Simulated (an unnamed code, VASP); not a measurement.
One calculation of TiCo, two programs

```
Ti Co
1.0
     2.98611    0.00000    0.00000
     0.00000    2.80694    0.00000
     0.00000    0.00000    2.98611
Ti Co
1 1
Direct
  0.00000 0.00000 0.00000
  0.50000 0.50000 0.50000
```

Change from the starting cell: strain -0.0600 x Voigt [0, 1, 0, 0, 0, 0], atoms carried along.

Alike in both runs: task single point; functional PBEsol; k mesh 16 × 16 × 16; occupations gaussian, width 0.15 eV; collinear spin.

|  | VASP | unnamed code |
| --- | --- | --- |
| version | VASP 6.6.1 | unnamed code |
| potentials or method | VASP PAW PBE potentials, release 64 (Ti_sv, Co) | scalar-relativistic, plane waves, PAW |
| plane-wave cutoff (eV) | 520 | 420 |
| valence electrons in the cell | 21 | 29 |

VASP gave:

* gap on the k mesh at the Fermi level (eV): none
* pressure (GPa): 1.1
* traceless stress, the component that is largest in VASP (GPa): 2.13
* net moment per atom (μB): 0.00

Question: Estimate the unnamed code's values.

Answer: gap on the k mesh at the Fermi level (eV): none; pressure (GPa): 1.6; traceless stress, the component that is largest in VASP (GPa): 2.04; net moment per atom (μB): 0.00.

VASP's potentials were made for PBE, not for PBEsol. A gap of «none» marks a metal or a gap that the smearing closes. With one functional, cell and mesh, what is left measures potentials, basis and numerics. VASP's potentials hold 21 valence electrons a cell and the unnamed code's 29, so a difference there can come from the potentials and not from the codes. The unnamed code's warnings: seeded moment not kept.

Cost of the runs:

- unnamed code: 112 s of wall time on 1 thread of an AMD EPYC 7R43 (Zen 3), started by `dft run input.yaml --threads 1 --pin off --max-ram 2560MiB --backend cpu --events-out ev --progress --plain --runs-dir out`.

Each time is that of a single run on a host shared with other jobs, which can slow it. A time includes anything else that the run computed. The unnamed code was a development build.
